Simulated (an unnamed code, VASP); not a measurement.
Two plane-wave programs on Au

```
CELL_PARAMETERS angstrom
-4.15837 4.15837 4.15837
4.15837 -4.15837 4.15837
4.15837 4.15837 -4.15837
ATOMIC_POSITIONS crystal
Au 0.00452 0.00764 0.00377
Au 0.00494 0.25415 0.75805
Au 0.00463 0.49999 0.49599
Au 0.00468 0.74606 0.24970
Au 0.25072 0.00001 0.74969
Au 0.25080 0.25397 0.49614
Au 0.25095 0.74643 0.00375
Au 0.49703 0.99242 0.49602
Au 0.49680 0.25395 0.24974
Au 0.49721 0.50021 0.00382
Au 0.49698 0.74618 0.74230
Au 0.75087 0.00012 0.25018
Au 0.75833 0.25366 0.00367
Au 0.75082 0.49992 0.74985
Au 0.74327 0.74628 0.49623
```

Alike in both runs: task single point; functional LDA; k mesh 3 × 3 × 3; occupations methfessel-paxton of order 1, width 0.1 eV; no spin polarisation.

|  | VASP | unnamed code |
| --- | --- | --- |
| version | VASP 6.6.1 | unnamed code |
| potentials or method | VASP PAW LDA potentials, release 64 (Au) | plane-wave PAW DFT |
| plane-wave cutoff (eV) | 400 | 420 |
| valence electrons in the cell | 165 | 285 |

The unnamed code gave:

```
rms of the force components (eV/Å) : 0.046
```

Task: Estimate VASP's values.

Result: rms of the force components (eV/Å): 0.048.

The unnamed code warns that its potentials were made for another functional, while VASP's fit it. LDA's correlation is that of Perdew and Zunger in VASP and of Perdew and Wang (1992) in the unnamed code. Atom by atom the forces differ by 0.002 eV/Å (rms over components). VASP's potentials hold 165 valence electrons a cell and the unnamed code's 285, so a difference there can come from the potentials and not from the codes.

Spin-orbit coupling is off throughout.

Time and hardware:

|  | VASP | unnamed code |
| --- | --- | --- |
| wall time | not given | 23 s |
| run on | 1 core | 2 threads |
| processor | virtual AMD Turin | AMD EPYC 7R13 (Zen 3) |
| GPUs | none | 1 NVIDIA H100 GPU |
| launch command | `mpirun -np 1 vasp_std > vasp.out` | not recorded |

Each time is that of a single run on a shared host, so it is rough. A run may also have computed things that aren't shown. The unnamed code was a development build.
